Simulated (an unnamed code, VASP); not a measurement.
Two plane-wave programs on SiC

File INCAR:

```
ALGO = Normal
EDIFF = 1E-6
ENCUT = 520
GGA = CA
ISIF = 2
ISMEAR = 0
LASPH = True
LCHARG = True
LELF = True
LREAL = False
LVHAR = True
LWAVE = False
NBANDS = 36
NELM = 100
PREC = Accurate
SIGMA = 0.05
```

KPOINTS

```
k-points
0
Gamma
  12 12 2
```

POSCAR

```
SiC
1.0
    3.0592447673      0.0000000000      0.0000000000
   -1.5296223837      2.6493836849      0.0000000000
    0.0000000000      0.0000000000     15.0108680938
Si C
6 6
Direct
    0.0000000000      0.0000000000      0.1250400880
    0.0000000000      0.0000000000      0.6250400880
    0.3333333333      0.6666666667      0.2918179803
    0.6666666667      0.3333333333      0.7918179803
    0.3333333333      0.6666666667      0.9583073463
    0.6666666667      0.3333333333      0.4583073463
    0.0000000000      0.0000000000      0.9996873929
    0.0000000000      0.0000000000      0.4996873929
    0.3333333333      0.6666666667      0.1668280638
    0.6666666667      0.3333333333      0.6668280638
    0.3333333333      0.6666666667      0.8333191288
    0.6666666667      0.3333333333      0.3333191288
```

Input for the unnamed code:

```yaml
crystal:
  lattice:
    - [3.0592447673, 0.0, 0.0]
    - [-1.5296223837, 2.6493836849, 0.0]
    - [0.0, 0.0, 15.0108680938]
  atoms:
    - { symbol: Si, position: [0.0, 0.0, 0.125040088] }
    - { symbol: Si, position: [0.0, 0.0, 0.625040088] }
    - { symbol: Si, position: [0.3333333333, 0.6666666667, 0.2918179803] }
    - { symbol: Si, position: [0.6666666667, 0.3333333333, 0.7918179803] }
    - { symbol: Si, position: [0.3333333333, 0.6666666667, 0.9583073463] }
    - { symbol: Si, position: [0.6666666667, 0.3333333333, 0.4583073463] }
    - { symbol: C, position: [0.0, 0.0, 0.9996873929] }
    - { symbol: C, position: [0.0, 0.0, 0.4996873929] }
    - { symbol: C, position: [0.3333333333, 0.6666666667, 0.1668280638] }
    - { symbol: C, position: [0.6666666667, 0.3333333333, 0.6668280638] }
    - { symbol: C, position: [0.3333333333, 0.6666666667, 0.8333191288] }
    - { symbol: C, position: [0.6666666667, 0.3333333333, 0.3333191288] }
basis:
  ecutwfc: 520.0
kpoints:
  mp_grid: { grid: [12, 12, 2] }
hamiltonian:
  xc: lda
  pseudopotentials: { kind: paw, paw: { folder: soft_1 } }
scf:
  occupations: { method: gaussian, width: 0.05 }
output:
  forces: true
  stress: true
  eigenvalues: true
```

Alike in both runs: task single point; functional LDA; k mesh 12 × 12 × 2; occupations gaussian, width 0.05 eV; no spin polarisation.

|  | VASP | unnamed code |
| --- | --- | --- |
| version | VASP 6.6.1 | unnamed code |
| potentials or method | VASP PAW LDA potentials, release 64 (Si, C), cutoff 520 eV | scalar-relativistic, plane waves, PAW |
| valence electrons in the cell | 48 | 48 |

|  | VASP | unnamed code | unnamed code less VASP |
| --- | --- | --- | --- |
| gap on the k mesh at the Fermi level (eV) | 1.97 | 1.98 | +0.011 |
| least direct gap on the mesh (eV) | 3.07 | 3.09 | +0.014 |
| pressure (GPa) | 0.4 | 0.0 | -0.40 |

LDA's correlation is that of Perdew and Zunger in VASP and of Perdew and Wang (1992) in the unnamed code.

How long it took:

- unnamed code: 5.7 s of wall time on 4 threads of an Arm Neoverse V1, started by `dft run input.yaml --threads 4 --pin off --max-ram 8192MiB --backend cpu --events-out ev --progress --plain --runs-dir out`.

Each run was timed once on a host shared with other jobs, which can slow it. A time includes anything else that the run computed. The unnamed code was a development build. These times show the scale of the cost.
